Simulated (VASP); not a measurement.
# Sc (P6_3/mmc) in VASP: further runs

Runs on Sc. Level: PBEsol. Tasks: single point, relaxation of cell and atoms.

Program: VASP 6.6.1. These are calculated values, not measurements. Logs are shortened: lines on timing, memory, paths and dates and some standing lists are left out, and cuts for length are marked.

**1. The cell of the first run**

It takes space group P6_3/mmc (No. 194, hexagonal). The conventional cell has a = 3.284 Å, b = 3.284 Å, c = 5.049 Å, α = 90.00°, β = 90.00°, γ = 120.00°. Within 4.2 Å of Sc (site symmetry -6m2) lie 12 Sc at 3.16 to 3.28 Å.

**2. Single point, PBEsol**

File INCAR:

```
PREC     = Accurate       # precision mode
ENCUT    = 520            # plane-wave cutoff, eV
EDIFF    = 1E-7           # SCF threshold, eV
ISMEAR   = -1             # smearing method
SIGMA    = 0.02           # smearing width, eV
LREAL    = False          # projectors in reciprocal space
LASPH    = True           # aspherical terms in the spheres
NELM     = 80             # most SCF steps
ALGO     = Normal         # electronic algorithm
ISIF     = 2              # what is computed and relaxed
LWAVE    = False          # write WAVECAR
LCHARG   = False          # write CHGCAR
GGA      = PS             # functional
NBANDS   = 18             # bands
```

File KPOINTS:

```
regular mesh
0
Gamma
  8 8 4
```

File POSCAR:

```
Sc
1.0
    3.2844187639      0.0000000000      0.0000000000
   -1.6422093819      2.8443900862      0.0000000000
    0.0000000000      0.0000000000      5.0494212489
Sc
2
Direct
    0.3333333333      0.6666666667      0.2500000000
    0.6666666667      0.3333333333      0.7500000000
```

Potentials or basis: VASP PAW PBE potentials, release 64 (Sc_sv).

Started as:

```
cat potpaw_PBE.64/Sc_sv/POTCAR > POTCAR
mpirun -np 1 vasp_std > vasp.out
```

OUTCAR:

```text
PREC = Accurate
   ENCUT = 520
   EDIFF = 1E-7
   ISMEAR = -1
   LREAL = False
   LASPH = True
   NELM = 80
   ISIF = 2
   GGA = PS

 ion  position               nearest neighbor table
   1  0.333  0.667  0.250-   2 3.16   2 3.16   2 3.16   2 3.16   2 3.16   2 3.16
   2  0.667  0.333  0.750-   1 3.16   1 3.16   1 3.16   1 3.16   1 3.16   1 3.16

  LATTYP: Found a hexagonal cell.
 ALAT       =     3.2844187639
 C/A-ratio  =     1.5373865551

  Lattice vectors:

 A1 = (   3.2844187639,   0.0000000000,   0.0000000000)
 A2 = (  -1.6422093819,   2.8443900862,   0.0000000000)
 A3 = (   0.0000000000,   0.0000000000,   5.0494212489)

Analysis of symmetry for initial positions (statically):
=====================================================================
 Subroutine PRICEL returns:
 Original cell was already a primitive cell.

 Routine SETGRP: Setting up the symmetry group for a
 hexagonal supercell.

 Subroutine GETGRP returns: Found 24 space group operations
 (whereof 12 operations were pure point group operations)
 out of a pool of 24 trial point group operations.

The static configuration has the point symmetry D_3d.
 The point group associated with its full space group is D_6h.

Analysis of symmetry for dynamics (positions and initial velocities):
=====================================================================
 Subroutine PRICEL returns:
 Original cell was already a primitive cell.

 Routine SETGRP: Setting up the symmetry group for a
 hexagonal supercell.

 Subroutine GETGRP returns: Found 24 space group operations
 (whereof 12 operations were pure point group operations)
 out of a pool of 24 trial point group operations.

The dynamic configuration has the point symmetry D_3d.
 The point group associated with its full space group is D_6h.

 Subroutine INISYM returns: Found 24 space group operations
 (whereof 12 operations are pure point group operations),
 and found     1 'primitive' translations

----------------------------------------------------------------------------------------

                                     Primitive cell

  volume of cell :      47.1725

  direct lattice vectors                    reciprocal lattice vectors
     3.284418764  0.000000000  0.000000000     0.304467874  0.175784609  0.000000000
    -1.642209382  2.844390086  0.000000000     0.000000000  0.351569219  0.000000000
     0.000000000  0.000000000  5.049421249     0.000000000  0.000000000  0.198042498

  length of vectors
     3.284418764  3.284418764  5.049421249     0.351569219  0.351569219  0.198042498

  position of ions in fractional coordinates (direct lattice)
     0.333333333  0.666666667  0.250000000
     0.666666667  0.333333333  0.750000000

  ion indices of the primitive-cell ions
   primitive index   ion index
                 1           1
                 2           2

----------------------------------------------------------------------------------------

 KPOINTS: regular mesh

Automatic generation of k-mesh.
 Grid dimensions read from file:
 generate k-points for:    8    8    4

 Generating k-lattice:

  Cartesian coordinates                     Fractional coordinates (reciprocal lattice)
     0.038058484  0.021973076  0.000000000     0.125000000  0.000000000  0.000000000
     0.000000000  0.043946152  0.000000000     0.000000000  0.125000000  0.000000000
     0.000000000  0.000000000  0.049510625     0.000000000  0.000000000  0.250000000

  Length of vectors
     0.043946152  0.043946152  0.049510625

  Shift w.r.t. Gamma in fractional coordinates (k-lattice)
     0.000000000  0.000000000  0.000000000

 Subroutine IBZKPT returns following result:
 ===========================================

 Found     30 irreducible k-points:

 Following reciprocal coordinates:
            Coordinates               Weight
  0.000000  0.000000  0.000000      1.000000
  0.125000  0.000000  0.000000      6.000000
  0.250000  0.000000  0.000000      6.000000
  0.375000  0.000000  0.000000      6.000000
  0.500000  0.000000  0.000000      3.000000
  0.125000  0.125000  0.000000      6.000000
[... 16 lines left out ...]
  0.250000  0.000000  0.500000      6.000000
  0.375000  0.000000  0.500000      6.000000
 [... further k-points ...]
   k-points           NKPTS =     30   k-points in BZ     NKDIM =     30   number of bands    NBANDS=     18
   number of dos      NEDOS =    301   number of ions     NIONS =      2
   total plane-waves  NPLWV =  23040
   dimension x,y,z NGX =    24 NGY =   24 NGZ =   40
   dimension x,y,z NGXF=    48 NGYF=   48 NGZF=   80
   ions per type =               2
   NGX,Y,Z   is equivalent  to a cutoff of  12.15, 12.15, 13.17 a.u.
   NGXF,Y,Z  is equivalent  to a cutoff of  24.30, 24.30, 26.34 a.u.
 SYSTEM =  unknown system
   PREC   = accura    normal or accurate (medium, high low for compatibility)
   ISTART =      0    job   : 0-new  1-cont  2-samecut
   ICHARG =      2    charge: 1-file 2-atom 10-const
   ISPIN  =      1    spin polarized calculation?
   LNONCOLLINEAR =      F non collinear calculations
   LSORBIT =      F    spin-orbit coupling
   LASPH  =      T    aspherical Exc in radial PAW
   ENCUT  =  520.0 eV  38.22 Ry    6.18 a.u.   6.11  6.11  9.39*2*pi/ulx,y,z
   NELM   =     80;   NELMIN=  2; NELMDL= -5     # of ELM steps
   EDIFF  = 0.1E-06   stopping-criterion for ELM
   LREAL  =      F    real-space projection
   EDIFFG = 0.1E-05   stopping-criterion for IOM
   NSW    =      0    number of steps for IOM
   IBRION =     -1    ionic relax: 0-MD 1-quasi-New 2-CG
   NFREE  =      0    steps in history (QN), initial steepest desc. (CG)
   ISIF   =      2    stress and relaxation
   ISYM   =      2    0-nonsym 1-usesym 2-fastsym
   POTIM  = 0.5000    time-step for ionic-motion
   TEBEG  =    0.0;   TEEND  =   0.0 temperature during run
   PSTRESS=    0.0 pullay stress
   NELECT =      22.0000    total number of electrons
   NUPDOWN=      -1.0000    fix difference up-down
   EMIN   =  10.00;   EMAX   =-10.00  energy-range for DOS
   EFERMI =   0.00;   METHOD = LEGACY
   ISMEAR =    -1;   SIGMA  =   0.02  broadening in eV -4-tet -1-fermi 0-gaus
   EFERMI_NEDOS =   21; number of points for ismear=-14 and -15
   IALGO  =     38    algorithm
   IMIX   =      4    mixing-type and parameters
     AMIX     =   0.40;   BMIX     =  1.00
     AMIX_MAG =   1.60;   BMIX_MAG =  1.00
  volume/ion in A,a.u.               =      23.59       159.17
  Fermi-wavevector in a.u.,A,eV,Ry     =   1.269558  2.399117 21.929573  1.611778
  Thomas-Fermi vector in A             =   2.402593
   LORBIT       =      0    0 simple, 1 ext, 2 COOP (PROOUT), +10 PAW based schemes
   GGA     = PS    functional components
   LHFCALC =     F    Hartree Fock is set to
   AEXX    =    0.0000 exact exchange contribution
   IVDW    =     0    specifies the selected vdW correction
   LEPSILON=     F    determine dielectric tensor
   LRPA    =     F    only Hartree local field effects (RPA)
 non-spin polarized calculation
  energy-cutoff  :      520.00
  volume of cell :       47.17
 maximum number of plane-waves:      1286
   NGX = 13   NGY = 13   NGZ = 19

 number of electron      22.0000012 magnetization

 Free energy of the ion-electron system (eV)
  ---------------------------------------------------
  ext. energy  EPLUGINS =         0.00000000
  ---------------------------------------------------
  free energy    TOTEN  =       -13.22544347 eV

  energy without entropy =      -13.22260695  energy(sigma->0) =      -13.22402521

 E-fermi :   3.8371     XC(G=0): -10.1705

 val. band max:        3.8026004052   @ k =   0.2500   0.1250   0.0000
 cond. band min:       3.8423087421   @ k =   0.1250   0.1250   0.2500
 fundamental gap:      0.0397083369
 Fermi energy:         3.8371073066

 k-point     1 :       0.0000    0.0000    0.0000
  band No.  band energies     occupation
      1     -45.2617      2.00000
      2     -45.1698      2.00000
      3     -24.2258      2.00000
      4     -23.8304      2.00000
      5     -23.8304      2.00000
      6     -23.7474      2.00000
[... 10 lines left out ...]
     17       6.1848      0.00000
     18       6.1848      0.00000

 k-point     2 :       0.1250    0.0000    0.0000
  band No.  band energies     occupation
      1     -45.2531      2.00000
      2     -45.1674      2.00000
      3     -24.2020      2.00000
      4     -23.8731      2.00000
      5     -23.8455      2.00000
      6     -23.7923      2.00000
[... 10 lines left out ...]
     17       6.1618      0.00000
     18       6.1787      0.00000

 k-point     3 :       0.2500    0.0000    0.0000
  band No.  band energies     occupation
      1     -45.2311      2.00000
      2     -45.1627      2.00000
      3     -24.1379      2.00000
      4     -23.9778      2.00000
      5     -23.8963      2.00000
      6     -23.8801      2.00000
[... 10 lines left out ...]
     17       6.7090      0.00000
     18       6.7780      0.00000

 k-point     4 :       0.3750    0.0000    0.0000
  band No.  band energies     occupation
      1     -45.2059      2.00000
      2     -45.1611      2.00000
      3     -24.0843      2.00000
      4     -24.0559      2.00000
      5     -23.9948      2.00000
      6     -23.9129      2.00000
[... 375 lines left out ...]
      4     -23.9865      2.00000
      5     -23.8076      2.00000
      6     -23.8076      2.00000
[... 10 lines left out ...]
     17       7.3365      0.00000
     18       7.3377      0.00000

 k-point    23 :       0.2500    0.0000    0.5000
  band No.  band energies     occupation
      1     -45.1970      2.00000
      2     -45.1970      2.00000
      3     -24.0531      2.00000
      4     -24.0531      2.00000
      5     -23.8282      2.00000
      6     -23.8282      2.00000
[... 10 lines left out ...]
     17       7.3548      0.00000
     18       7.3549      0.00000

 k-point    24 :       0.3750    0.0000    0.5000
  band No.  band energies     occupation
      1     -45.1835      2.00000
      2     -45.1835      2.00000
      3     -24.1377      2.00000
      4     -24.1377      2.00000
      5     -23.8478      2.00000
      6     -23.8478      2.00000
[... 10 lines left out ...]
     17       7.6358      0.00000
     18       7.6367      0.00000

 [... further k-points ...]

------------------------ aborting loop because EDIFF is reached ----------------------------------------

  FORCE on cell =-STRESS in cart. coord.  units (eV):
  Direction    XX          YY          ZZ          XY          YZ          ZX
  --------------------------------------------------------------------------------------
  -------------------------------------------------------------------------------------
  Total       -0.0034647     -0.0034647      0.0101385     -0.0000000      0.0000000      0.0000000
  in kB       -0.1176753     -0.1176753      0.3443476     -0.0000000      0.0000000      0.0000000
  external PRESSURE =       0.0363324 kB  Pullay stress =       0.0000000 kB

 VOLUME and BASIS-vectors are now :
 -----------------------------------------------------------------------------
  energy-cutoff  :      520.00
  volume of cell :       47.17
      direct lattice vectors                 reciprocal lattice vectors
     3.284418764  0.000000000  0.000000000     0.304467874  0.175784609  0.000000000
    -1.642209382  2.844390086  0.000000000     0.000000000  0.351569219  0.000000000
     0.000000000  0.000000000  5.049421249     0.000000000  0.000000000  0.198042498

 POSITION                                       TOTAL-FORCE (eV/Angst)
 -----------------------------------------------------------------------------------
     -0.00000      1.89626      1.26236        -0.000000      0.000000      0.000000
      1.64221      0.94813      3.78707         0.000000     -0.000000      0.000000
 -----------------------------------------------------------------------------------
    total drift:                               -0.000000      0.000000     -0.000000

  FREE ENERGIE OF THE ION-ELECTRON SYSTEM (eV)
  ---------------------------------------------------
  free  energy   TOTEN  =       -13.2254434704 eV

  energy  without entropy=      -13.2226069506  energy(sigma->0) =      -13.22402521
```

Run time: 49 s. Hardware: 1 thread of Intel Xeon 8259CL, shared host; peak memory 0.17 GiB.

Results:

- Free energy: -13.2254 eV
- Pressure: 0.0 GPa
- Band gap on the k mesh: zero (bands 11 and 12 overlap by 1.61 eV)

Levels at points of the mesh, in eV from the Fermi level:
```csv
k point,band 7,band 8,band 9,band 10,band 11,band 12,band 13,band 14
"(0.00, 0.00, 0.00)",-27.58,-27.54,-5.22,-1.69,0.82,1.62,1.62,1.99
"(0.50, 0.00, 0.00)",-27.67,-27.63,-1.67,-1.13,-0.72,-0.36,1.31,1.39
"(0.00, 0.00, 0.50)",-27.63,-27.63,-3.59,-3.59,1.05,1.05,1.51,1.51
"(0.50, 0.00, 0.50)",-27.66,-27.66,-1.55,-1.55,0.08,0.08,1.36,1.36
```

Caveat: the PAW data sets were made with another functional, which shifts forces and pressure a little.

**3. Relaxation of cell and atoms, PBEsol**

This run uses another cell than the first one, of 25.00 Å³/atom.

File INCAR:

```
  ALGO = Normal
  EDIFF = 1E-6
  EDIFFG = -0.01
  ENCUT = 600
  GGA = PS
  IBRION = 2
  ISIF = 3
  ISMEAR = -1
  LASPH = T
  LCHARG = F
  LREAL = F
  LWAVE = F
  NELM = 60
  NSW = 80
  PREC = Accurate
  SIGMA = 0.02
```

File KPOINTS:

```
k-points
0
Gamma
  8 8 4
```

File POSCAR:

```
Sc
1.0
    3.3090000000      0.0000000000      0.0000000000
   -1.6545000000      2.8656780600      0.0000000000
    0.0000000000      0.0000000000      5.2733000000
Sc
2
Direct
    0.3333333333      0.6666666667      0.2500000000
    0.6666666667      0.3333333333      0.7500000000
```

Potentials or basis: VASP PAW PBE potentials, release 64 (Sc_sv).

Started as:

```
cat potpaw_PBE.64/Sc_sv/POTCAR > POTCAR
mpirun -np 1 vasp_std > vasp.out
```

Wall time 6.4 min (1 thread of Intel Xeon 8259CL, shared host); peak memory 0.2 GiB.

It converged, with:

| Item | Value |
| --- | --- |
| Free energy | -13.2266 eV |
| Relaxed volume | 23.61 Å³/atom |
| Relaxed cell | a = 3.285 Å, b = 3.285 Å, c = 5.053 Å, α = 90.00°, β = 90.00°, γ = 120.00° |
| Space group after relaxing (to 0.1 Å) | P6_3/mmc (No. 194) |
| Energy gained by relaxing | 16.1 meV/atom |
| Ionic steps | 13 |
| Pressure after relaxing | 0.0 GPa |
| Band gap on the k mesh | zero (bands 11 and 12 overlap by 1.61 eV) |

Step by step:
```
step  energy change (eV)  largest force (eV/Å)  pressure (GPa)  volume (Å³)
   1              0.0000                0.0000           -2.93        50.00
   2             -0.0285                0.0000            0.68        46.77
   3             -0.0292                0.0000            0.21        47.17
   4             -0.0292                0.0000            0.16        47.22
   5             -0.0309                0.0000           -0.01        47.30
   6             -0.0319                0.0000           -0.27        47.44
   7             -0.0320                0.0000           -0.20        47.40
   8             -0.0320                0.0000           -0.21        47.41
   9             -0.0320                0.0000           -0.23        47.41
  10             -0.0321                0.0000            0.10        47.15
  11             -0.0321                0.0000           -0.04        47.26
  12             -0.0321                0.0000           -0.04        47.25
  13             -0.0321                0.0000           -0.01        47.22
```

Final structure:
```
Sc
1.0
     3.28508    0.00000    0.00000
    -1.64254    2.84496    0.00000
     0.00000    0.00000    5.05257
Sc
2
Direct
  0.33333 0.66667 0.25000
  0.66667 0.33333 0.75000
```

Levels at points of the mesh, in eV from the Fermi level:
```csv
k point,band 7,band 8,band 9,band 10,band 11,band 12,band 13,band 14
"(0.00, 0.00, 0.00)",-27.59,-27.54,-5.22,-1.69,0.82,1.61,1.61,1.98
"(0.50, 0.00, 0.00)",-27.68,-27.63,-1.67,-1.13,-0.72,-0.36,1.32,1.39
"(0.00, 0.00, 0.50)",-27.63,-27.63,-3.59,-3.59,1.05,1.05,1.51,1.51
"(0.50, 0.00, 0.50)",-27.67,-27.67,-1.55,-1.55,0.08,0.08,1.36,1.36
```

Caveat: the PAW data sets were made with another functional, which shifts forces and pressure a little.

The gap in the log of VASP goes by the Fermi energy; the results here count the filled bands.